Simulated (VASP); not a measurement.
# Bi (Im-3m) in VASP: single point with PBE

Aim: the single point of Bi with PBE.

All numbers are computed with VASP 6.6.1; they aren't measurements. Logs are shortened: lines on timing, memory, paths and dates and some standing lists are left out, and cuts for length are marked.

## Step 1: The cell of the first run

The structure is cubic, space group Im-3m (No. 229). Conventional cell: a = 3.980 Å, b = 3.980 Å, c = 3.980 Å, α = 90.00°, β = 90.00°, γ = 90.00°. Within 4.5 Å of Bi (site symmetry m-3m) lie 14 Bi at 3.45 to 3.98 Å.

This isn't the form of Bi at room conditions, which is rhombohedral.

## Step 2: Single point, PBE

The input, POSCAR:

```
Bi
1.0
   -1.9900521808      1.9900521808      1.9900521808
    1.9900521808     -1.9900521808      1.9900521808
    1.9900521808      1.9900521808     -1.9900521808
Bi
1
Direct
    0.0000000000      0.0000000000      0.0000000000
```

The input, INCAR.step1:

```
SYSTEM = Bi
PREC     = Accurate       ! precision mode
ENCUT    = 400            ! plane-wave cutoff, eV
EDIFF    = 1E-6           ! SCF threshold, eV
ISMEAR   = 0              ! smearing method
SIGMA    = 0.05           ! smearing width, eV
LREAL    = .False.        ! projectors in reciprocal space
LASPH    = .True.         ! aspherical terms in the spheres
NELM     = 120            ! most SCF steps
ALGO     = Normal         ! electronic algorithm
ISIF     = 2              ! what is computed and relaxed
LWAVE    = .False.        ! write WAVECAR
LCHARG   = .True.         ! write CHGCAR
GGA      = PE             ! functional
NBANDS   = 14             ! bands
GGA_COMPAT= .False.      
NEDOS    = 2001           ! points of the DOS
LORBIT   = 11             ! projections on sites
```

The input, KPOINTS.step1:

```
regular mesh
0
Gamma
  14 14 14
  0 0 0
```

The input, INCAR.step2:

```
SYSTEM = Bi
PREC     = Accurate       ! precision mode
ENCUT    = 400            ! plane-wave cutoff, eV
EDIFF    = 1E-6           ! SCF threshold, eV
ISMEAR   = -5             ! smearing method
SIGMA    = 0.05           ! smearing width, eV
LREAL    = .False.        ! projectors in reciprocal space
LASPH    = .True.         ! aspherical terms in the spheres
NELM     = 120            ! most SCF steps
ALGO     = Normal         ! electronic algorithm
ISIF     = 2              ! what is computed and relaxed
LWAVE    = .False.        ! write WAVECAR
LCHARG   = .False.        ! write CHGCAR
GGA      = PE             ! functional
LORBIT   = 10             ! projections on sites
NBANDS   = 14             ! bands
NEDOS    = 2001           ! points of the DOS
ICHARG   = 11             ! starting density
GGA_COMPAT= .False.
```

The input, KPOINTS.step2:

```
regular mesh
0
Gamma
  21 21 21
  0 0 0
```

Potentials or basis: VASP PAW PBE potentials, release 64 (Bi_d).

The run is started by

```
cat potpaw_PBE.64/Bi_d/POTCAR > POTCAR
cp INCAR.step1 INCAR
cp KPOINTS.step1 KPOINTS
mpirun -np 1 vasp_std > vasp.out
cp INCAR.step2 INCAR
cp KPOINTS.step2 KPOINTS
mpirun -np 1 vasp_std > vasp.out
```

OUTCAR:

```text
SYSTEM = Bi
   PREC = Accurate
   ENCUT = 400
   EDIFF = 1E-6
   ISMEAR = -5
   LREAL = .False.
   LASPH = .True.
   NELM = 120
   ISIF = 2
   GGA = PE
   LORBIT = 10
   ICHARG = 11

 ion  position               nearest neighbor table
   1  0.000  0.000  0.000-

  LATTYP: Found a body centered cubic cell.
 ALAT       =     3.9801043616

  Lattice vectors:

 A1 = (  -1.9900521808,   1.9900521808,   1.9900521808)
 A2 = (   1.9900521808,  -1.9900521808,   1.9900521808)
 A3 = (   1.9900521808,   1.9900521808,  -1.9900521808)

Analysis of symmetry for initial positions (statically):
=====================================================================
 Subroutine PRICEL returns:
 Original cell was already a primitive cell.

 Routine SETGRP: Setting up the symmetry group for a
 body centered cubic supercell.

 Subroutine GETGRP returns: Found 48 space group operations
 (whereof 48 operations were pure point group operations)
 out of a pool of 48 trial point group operations.

The static configuration has the point symmetry O_h .

Analysis of symmetry for dynamics (positions and initial velocities):
=====================================================================
 Subroutine PRICEL returns:
 Original cell was already a primitive cell.

 Routine SETGRP: Setting up the symmetry group for a
 body centered cubic supercell.

 Subroutine GETGRP returns: Found 48 space group operations
 (whereof 48 operations were pure point group operations)
 out of a pool of 48 trial point group operations.

The dynamic configuration has the point symmetry O_h .

 Subroutine INISYM returns: Found 48 space group operations
 (whereof 48 operations are pure point group operations),
 and found     1 'primitive' translations

----------------------------------------------------------------------------------------

                                     Primitive cell

  volume of cell :      31.5249

  direct lattice vectors                    reciprocal lattice vectors
    -1.990052181  1.990052181  1.990052181     0.000000000  0.251249693  0.251249693
     1.990052181 -1.990052181  1.990052181     0.251249693  0.000000000  0.251249693
     1.990052181  1.990052181 -1.990052181     0.251249693  0.251249693  0.000000000

  length of vectors
     3.446871487  3.446871487  3.446871487     0.355320724  0.355320724  0.355320724

  position of ions in fractional coordinates (direct lattice)
     0.000000000  0.000000000  0.000000000

  ion indices of the primitive-cell ions
   primitive index   ion index
                 1           1

----------------------------------------------------------------------------------------

 KPOINTS: regular mesh

Automatic generation of k-mesh.
 Grid dimensions read from file:
 generate k-points for:   21   21   21

 Generating k-lattice:

  Cartesian coordinates                     Fractional coordinates (reciprocal lattice)
     0.000000000  0.011964271  0.011964271     0.047619048  0.000000000  0.000000000
     0.011964271  0.000000000  0.011964271     0.000000000  0.047619048  0.000000000
     0.011964271  0.011964271  0.000000000     0.000000000  0.000000000  0.047619048

  Length of vectors
     0.016920034  0.016920034  0.016920034

  Shift w.r.t. Gamma in fractional coordinates (k-lattice)
     0.000000000  0.000000000  0.000000000

 TETIRR: Found  10986 inequivalent tetrahedra from    55566

 Subroutine IBZKPT returns following result:
 ===========================================

 Found    286 irreducible k-points:

 Following reciprocal coordinates:
            Coordinates               Weight
  0.000000  0.000000  0.000000      1.000000
  0.047619  0.000000  0.000000     12.000000
  0.095238  0.000000  0.000000     12.000000
  0.142857  0.000000  0.000000     12.000000
  0.190476  0.000000  0.000000     12.000000
  0.238095  0.000000  0.000000     12.000000
[... 16 lines left out ...]
  0.142857  0.095238  0.000000     48.000000
  0.190476  0.095238  0.000000     48.000000
 [... further k-points ...]
   k-points           NKPTS =    286   k-points in BZ     NKDIM =    286   number of bands    NBANDS=     14
   number of dos      NEDOS =   2001   number of ions     NIONS =      1
   total plane-waves  NPLWV =  13824
   dimension x,y,z NGX =    24 NGY =   24 NGZ =   24
   dimension x,y,z NGXF=    48 NGYF=   48 NGZF=   48
   ions per type =               1
   NGX,Y,Z   is equivalent  to a cutoff of  11.58, 11.58, 11.58 a.u.
   NGXF,Y,Z  is equivalent  to a cutoff of  23.15, 23.15, 23.15 a.u.
 SYSTEM =  Bi
   PREC   = accura    normal or accurate (medium, high low for compatibility)
   ISTART =      0    job   : 0-new  1-cont  2-samecut
   ICHARG =     11    charge: 1-file 2-atom 10-const
   ISPIN  =      1    spin polarized calculation?
   LNONCOLLINEAR =      F non collinear calculations
   LSORBIT =      F    spin-orbit coupling
   LASPH  =      T    aspherical Exc in radial PAW
   ENCUT  =  400.0 eV  29.40 Ry    5.42 a.u.   5.62  5.62  5.62*2*pi/ulx,y,z
   NELM   =    120;   NELMIN=  2; NELMDL=  0     # of ELM steps
   EDIFF  = 0.1E-05   stopping-criterion for ELM
   LREAL  =      F    real-space projection
   EDIFFG = 0.1E-04   stopping-criterion for IOM
   NSW    =      0    number of steps for IOM
   IBRION =     -1    ionic relax: 0-MD 1-quasi-New 2-CG
   NFREE  =      0    steps in history (QN), initial steepest desc. (CG)
   ISIF   =      2    stress and relaxation
   ISYM   =      2    0-nonsym 1-usesym 2-fastsym
   POTIM  = 0.5000    time-step for ionic-motion
   TEBEG  =    0.0;   TEEND  =   0.0 temperature during run
   PSTRESS=    0.0 pullay stress
   NELECT =      15.0000    total number of electrons
   NUPDOWN=      -1.0000    fix difference up-down
   EMIN   =  10.00;   EMAX   =-10.00  energy-range for DOS
   EFERMI =   0.00;   METHOD = LEGACY
   ISMEAR =    -5;   SIGMA  =   0.05  broadening in eV -4-tet -1-fermi 0-gaus
   EFERMI_NEDOS =   21; number of points for ismear=-14 and -15
   IALGO  =     38    algorithm
   IMIX   =      4    mixing-type and parameters
     AMIX     =   0.40;   BMIX     =  1.00
     AMIX_MAG =   1.60;   BMIX_MAG =  1.00
  volume/ion in A,a.u.               =      31.52       212.74
  Fermi-wavevector in a.u.,A,eV,Ry     =   1.278068  2.415199 22.224559  1.633459
  Thomas-Fermi vector in A             =   2.410632
   LORBIT       =     10    0 simple, 1 ext, 2 COOP (PROOUT), +10 PAW based schemes
   GGA     = PE    functional components
   LHFCALC =     F    Hartree Fock is set to
   AEXX    =    0.0000 exact exchange contribution
   IVDW    =     0    specifies the selected vdW correction
   LEPSILON=     F    determine dielectric tensor
   LRPA    =     F    only Hartree local field effects (RPA)
 non-spin polarized calculation
 Fermi weights with tetrahedron method with Bloechl corrections
  energy-cutoff  :      400.00
  volume of cell :       31.52
 maximum number of plane-waves:       603

 number of electron      15.0000001 magnetization

 Free energy of the ion-electron system (eV)
  ---------------------------------------------------
  ext. energy  EPLUGINS =         0.00000000
  ---------------------------------------------------
  free energy    TOTEN  =        -3.75623330 eV

  energy without entropy =       -3.75623330  energy(sigma->0) =       -3.75623330

 E-fermi :   7.7522     XC(G=0): -10.2325

 val. band max:        7.7671196492   @ k =   0.3333   0.0952   0.0952
 cond. band min:       7.6653854867   @ k =  -0.4286   0.4286   0.2857
 fundamental gap:     -0.1017341625
 Fermi energy:         7.7522398541

 k-point     1 :       0.0000    0.0000    0.0000
  band No.  band energies     occupation
      1     -15.2778      2.00000
      2     -15.2778      2.00000
      3     -15.2778      2.00000
      4     -15.1538      2.00000
      5     -15.1538      2.00000
      6      -5.6768      2.00000
      7      12.7814      0.00000
      8      12.7814      0.00000
      9      12.7814      0.00000
     10      16.7173      0.00000
     11      18.2285      0.00000
     12      18.2285      0.00000
     13      18.2285      0.00000
     14      19.3549      0.00000

 k-point     2 :       0.0476    0.0000    0.0000
  band No.  band energies     occupation
      1     -15.2785      2.00000
      2     -15.2763      2.00000
      3     -15.2733      2.00000
      4     -15.1548      2.00000
      5     -15.1539      2.00000
      6      -5.6361      2.00000
      7      12.2979      0.00000
      8      12.6510      0.00000
      9      12.7451      0.00000
     10      17.0572      0.00000
     11      17.7454      0.00000
     12      17.9413      0.00000
     13      18.1460      0.00000
     14      19.5392      0.00000

 k-point     3 :       0.0952    0.0000    0.0000
  band No.  band energies     occupation
      1     -15.2810      2.00000
      2     -15.2720      2.00000
      3     -15.2605      2.00000
      4     -15.1576      2.00000
      5     -15.1544      2.00000
      6      -5.5143      2.00000
      7      11.2141      0.00000
      8      12.3034      0.00000
      9      12.6380      0.00000
     10      16.7640      0.00000
     11      17.4542      0.00000
     12      18.0019      0.00000
     13      18.0480      0.00000
     14      20.0483      0.00000

 k-point     4 :       0.1429    0.0000    0.0000
  band No.  band energies     occupation
      1     -15.2848      2.00000
      2     -15.2658      2.00000
      3     -15.2404      2.00000
      4     -15.1616      2.00000
      5     -15.1552      2.00000
      6      -5.3131      2.00000
      7       9.9270      0.00000
      8      11.8287      0.00000
      9      12.4671      0.00000
     10      16.0538      0.00000
     11      16.9812      0.00000
     12      17.9320      0.00000
     13      18.7798      0.00000
     14      20.7376      0.00000

 k-point     5 :       0.1905    0.0000    0.0000
  band No.  band energies     occupation
      1     -15.2897      2.00000
      2     -15.2590      2.00000
      3     -15.2145      2.00000
      4     -15.1660      2.00000
      5     -15.1561      2.00000
      6      -5.0355      2.00000
      7       8.5973     -0.07517
      8      11.3082      0.00000
      9      12.2486      0.00000
     10      15.4319      0.00000
     11      16.5591      0.00000
[... 276 lines left out ...]
 k-point    22 :       0.0952    0.0952    0.0000
  band No.  band energies     occupation
      1     -15.2813      2.00000
      2     -15.2692      2.00000
      3     -15.2278      2.00000
      4     -15.1639      2.00000
      5     -15.1557      2.00000
      6      -5.1935      2.00000
      7       9.4382     -0.00461
      8      11.4594      0.00000
      9      12.1140      0.00000
     10      16.4819      0.00000
     11      16.5803      0.00000
     12      18.1688      0.00000
     13      18.7736      0.00000
     14      20.4315      0.00000

 k-point    23 :       0.1429    0.0952    0.0000
  band No.  band energies     occupation
      1     -15.2843      2.00000
      2     -15.2632      2.00000
      3     -15.2041      2.00000
      4     -15.1680      2.00000
      5     -15.1566      2.00000
      6      -4.9181      2.00000
      7       8.3273      0.02835
      8      10.7894      0.00000
      9      11.8293      0.00000
     10      15.9997      0.00000
     11      16.5999      0.00000
     12      18.0805      0.00000
     13      19.4634      0.00000
     14      20.7821      0.00000

 k-point    24 :       0.1905    0.0952    0.0000
  band No.  band energies     occupation
      1     -15.2890      2.00000
      2     -15.2559      2.00000
      3     -15.1787      2.00000
      4     -15.1711      2.00000
      5     -15.1576      2.00000
      6      -4.5735      2.00000
      7       7.1741      1.99362
      8      10.1582      0.00000
      9      11.5461      0.00000
     10      15.5506      0.00000
     11      16.6664      0.00000
     12      17.9459      0.00000
     13      20.3073      0.00000
     14      21.2369      0.00000

 [... further k-points ...]

------------------------ aborting loop because EDIFF is reached ----------------------------------------

  FORCE on cell =-STRESS in cart. coord.  units (eV):
  Direction    XX          YY          ZZ          XY          YZ          ZX
  --------------------------------------------------------------------------------------
  -------------------------------------------------------------------------------------
  Total        0.0975299      0.0975299      0.0975299      0.0000000     -0.0000000      0.0000000
  in kB        4.9567292      4.9567292      4.9567292      0.0000000     -0.0000000      0.0000000
  external PRESSURE =       4.9567292 kB  Pullay stress =       0.0000000 kB

 VOLUME and BASIS-vectors are now :
 -----------------------------------------------------------------------------
  energy-cutoff  :      400.00
  volume of cell :       31.52
      direct lattice vectors                 reciprocal lattice vectors
    -1.990052181  1.990052181  1.990052181     0.000000000  0.251249693  0.251249693
     1.990052181 -1.990052181  1.990052181     0.251249693  0.000000000  0.251249693
     1.990052181  1.990052181 -1.990052181     0.251249693  0.251249693  0.000000000

 POSITION                                       TOTAL-FORCE (eV/Angst)
 -----------------------------------------------------------------------------------
      0.00000      0.00000      0.00000         0.000000      0.000000      0.000000
 -----------------------------------------------------------------------------------
    total drift:                               -0.000000      0.000000     -0.000000

  FREE ENERGIE OF THE ION-ELECTRON SYSTEM (eV)
  ---------------------------------------------------
  free  energy   TOTEN  =        -3.7562332991 eV

  energy  without entropy=       -3.7562332991  energy(sigma->0) =       -3.75623330

 total charge

# of ion       s       p       d       tot
------------------------------------------
    1        1.556   1.253   9.918  12.727
```

It took 1.8 min on 1 thread of Intel Xeon (Emerald Rapids), shared host; peak memory 0.21 GiB.

Results:

```
Valence electrons inside the program's atomic spheres : Bi 12.73
```

Caveat: spin-orbit coupling is left out, which moves the levels of the heavy elements.
